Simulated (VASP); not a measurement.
A run of VASP 6.6.1 is set up as follows.

INCAR

```
SYSTEM = ZrC
ALGO = Normal ; EDIFF = 1E-6
ENCUT = 600 ; GGA = PS
GGA_COMPAT = .False. ; ISIF = 2
ISMEAR = -1 ; LASPH = .True.
LCHARG = .True. ; LELF = .True.
LREAL = .False. ; LVHAR = .True.
LWAVE = .False. ; NBANDS = 15
NELM = 120 ; PREC = Accurate
SIGMA = 0.05
```

KPOINTS

```
k-points
0
Gamma
  14 14 14
  0 0 0
```

POSCAR

```
ZrC
1.0
    2.7167686715      0.0000000000      0.0000000000
    0.0000000000      2.7167686715      0.0000000000
    0.0000000000      0.0000000000      2.7167686715
Zr C
1 1
Direct
    0.0000000000      0.0000000000      0.0000000000
    0.5000000000      0.5000000000      0.5000000000
```

Potentials or basis: VASP PAW PBE potentials, release 64 (Zr_sv, C).

The run is started by

```console
$ cat potpaw_PBE.64/Zr_sv/POTCAR potpaw_PBE.64/C/POTCAR > POTCAR
$ mpirun -np 1 vasp_std > vasp.out
```

Problem. Predict the band gap on the k mesh.

Solution. Zero (bands 8 and 9 overlap by 2.92 eV).

Problem. What does it give for the pressure?

Solution. 56.5 GPa.

Caveat: the cell stands under pressure; the PAW data sets were made with another functional, which shifts forces and pressure a little.

Time and hardware: the PBEsol single point behind this (2 atoms in its input) needed 46 s of wall time on one MPI rank of Intel Xeon 8259CL. The host was shared with other jobs.
